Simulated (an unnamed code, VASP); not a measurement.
**One calculation of WS2, two programs**

```
CELL_PARAMETERS angstrom
6.29261 0.00000 0.00000
-3.14631 5.44956 0.00000
0.00000 0.00000 24.64000
ATOMIC_POSITIONS crystal
S 0.33333 0.16667 0.30611
S 0.33334 0.66651 0.30612
S 0.83319 0.16636 0.30611
S 0.83349 0.66652 0.30611
S 0.33330 0.16681 0.43327
S 0.33334 0.66651 0.43335
S 0.83304 0.16618 0.43327
S 0.83367 0.66655 0.43327
W 0.16651 0.33322 0.36970
W 0.16687 0.83334 0.36970
W 0.66667 0.33318 0.36970
W 0.66663 0.83298 0.36970
```

Alike in both runs: task single point; functional PBEsol; k mesh 6 × 6 × 1; occupations gaussian, width 0.04 eV; no spin polarisation.

|  | VASP | unnamed code |
| --- | --- | --- |
| version | VASP 6.6.1 | unnamed code |
| potentials or method | VASP PAW PBE potentials, release 64 (S, W_sv), cutoff 520 eV | scalar-relativistic, plane waves, PAW |
| valence electrons in the cell | 104 | 104 |

|  | VASP | unnamed code | unnamed code less VASP |
| --- | --- | --- | --- |
| gap on the k mesh at the Fermi level (eV) | 1.94 | 1.94 | -0.004 |
| least direct gap on the mesh (eV) | 1.94 | 1.94 | -0.004 |
| rms of the force components (eV/Å) | 0.010 | 0.006 | -0.0044 |

VASP's potentials were made for PBE, not for PBEsol, and the unnamed code warns of the same on its side. The unnamed code's warnings: structure snapped to symmetry.

Spin-orbit coupling is off throughout.

Time and hardware:

- unnamed code: 7.9 s of wall time on 4 threads of an Intel Xeon 6975P-C (Granite Rapids), started by `dft run input.yaml --threads 4 --pin off --max-ram 11264MiB --backend cpu --events-out ev --progress --plain --runs-dir out`.

Each time is that of a single run on a shared host, so it is rough. A run may also have computed things that aren't shown. The unnamed code was a development build.
